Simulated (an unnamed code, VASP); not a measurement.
**Two plane-wave programs on HfO2**

INCAR

```
SYSTEM = HfO2
  PREC = Accurate
  ENCUT = 520
  EDIFF = 1E-6
  ISMEAR = 0
  SIGMA = 0.05
  LREAL = .False.
  LASPH = .True.
  NELM = 100
  ALGO = Normal
  ISIF = 2
  LWAVE = .False.
  LCHARG = .False.
  GGA = PE
  NBANDS = 56
```

The input KPOINTS:

```
Automatic mesh
0
Gamma
  6 6 6
  0 0 0
```

POSCAR

```
HfO2
1.0
    5.2759057040      0.0000000000      0.0000000000
    0.0000000000      5.3637087542      0.0000000000
    0.0000000000      0.0000000000      5.0791769011
Hf O
4 8
Direct
    0.2774091800      0.2817995800      0.7279320600
    0.7774091800      0.2182004200      0.2720679400
    0.7225908200      0.7182004200      0.7279320600
    0.2225908200      0.7817995800      0.2720679400
    0.5000000000      0.5000000000      0.4243750100
    0.0000000000      0.0000000000      0.5756249900
    0.5000000000      0.0000000000      0.5109455500
    0.0000000000      0.5000000000      0.4890544500
    0.3131846800      0.6636487800      0.8954653800
    0.8131846800      0.8363512200      0.1045346200
    0.6868153200      0.3363512200      0.8954653800
    0.1868153200      0.1636487800      0.1045346200
```

Input for the unnamed code:

```yaml
crystal:
  lattice:
    - [5.275905704, 0.0, 0.0]
    - [0.0, 5.3637087542, 0.0]
    - [0.0, 0.0, 5.0791769011]
  atoms:
    - { symbol: Hf, position: [0.27740918, 0.28179958, 0.72793206] }
    - { symbol: Hf, position: [0.77740918, 0.21820042, 0.27206794] }
    - { symbol: Hf, position: [0.72259082, 0.71820042, 0.72793206] }
    - { symbol: Hf, position: [0.22259082, 0.78179958, 0.27206794] }
    - { symbol: O, position: [0.5, 0.5, 0.42437501] }
    - { symbol: O, position: [0.0, 0.0, 0.57562499] }
    - { symbol: O, position: [0.5, 0.0, 0.51094555] }
    - { symbol: O, position: [0.0, 0.5, 0.48905445] }
    - { symbol: O, position: [0.31318468, 0.66364878, 0.89546538] }
    - { symbol: O, position: [0.81318468, 0.83635122, 0.10453462] }
    - { symbol: O, position: [0.68681532, 0.33635122, 0.89546538] }
    - { symbol: O, position: [0.18681532, 0.16364878, 0.10453462] }
basis:
  ecutwfc: 500
  fft_grid_basis: typed
kpoints:
  mp_grid: { grid: [6, 6, 6] }
hamiltonian:
  xc: pbe
scf:
  occupations: { method: gaussian, width: 0.05 }
output:
  forces: true
  stress: true
  eigenvalues: true
  bader: true
  write_density: true
  volumetric_format: npy
  elf: true
```

Alike in both runs: task single point; functional PBE; k mesh 6 × 6 × 6; occupations gaussian, width 0.05 eV; no spin polarisation.

|  | VASP | unnamed code |
| --- | --- | --- |
| version | VASP 6.6.1 | unnamed code |
| potentials or method | VASP PAW PBE potentials, release 64 (Hf_pv, O) | scalar-relativistic, plane waves, PAW |
| plane-wave cutoff (eV) | 520 | 500 |
| valence electrons in the cell | 88 | 152 |

|  | VASP | unnamed code | unnamed code less VASP |
| --- | --- | --- | --- |
| gap on the k mesh at the Fermi level (eV) | 3.49 | 3.53 | +0.045 |
| pressure (GPa) | -18.5 | -15.8 | +2.64 |
| traceless stress, the component that is largest in VASP (GPa) | 2.29 | 2.08 | -0.212 |
| rms of the force components (eV/Å) | 0.259 | 0.230 | -0.0292 |

Atom by atom the forces differ by 0.033 eV/Å (rms over components). VASP's potentials hold 88 valence electrons a cell and the unnamed code's 152, so a difference there can come from the potentials and not from the codes.

Neither program's run includes spin-orbit coupling.

How long it took:

|  | unnamed code | VASP |
| --- | --- | --- |
| wall time | 124 s | not given |
| run on | 2 threads | 1 core |
| processor | Intel Xeon Platinum 8259CL (Skylake/Cascade Lake) | Intel Xeon 8259CL |
| launch command | `dft run input.yaml --threads 2 --pin off --max-ram 4096MiB --backend cpu --events-out ev --progress --plain --runs-dir out` | `mpirun -np 1 vasp_std > vasp.out` |

Each time is that of a single run on a host shared with other jobs, which can slow it. A run may also have computed things that aren't shown. The unnamed code was a development build. These times show the scale of the cost.
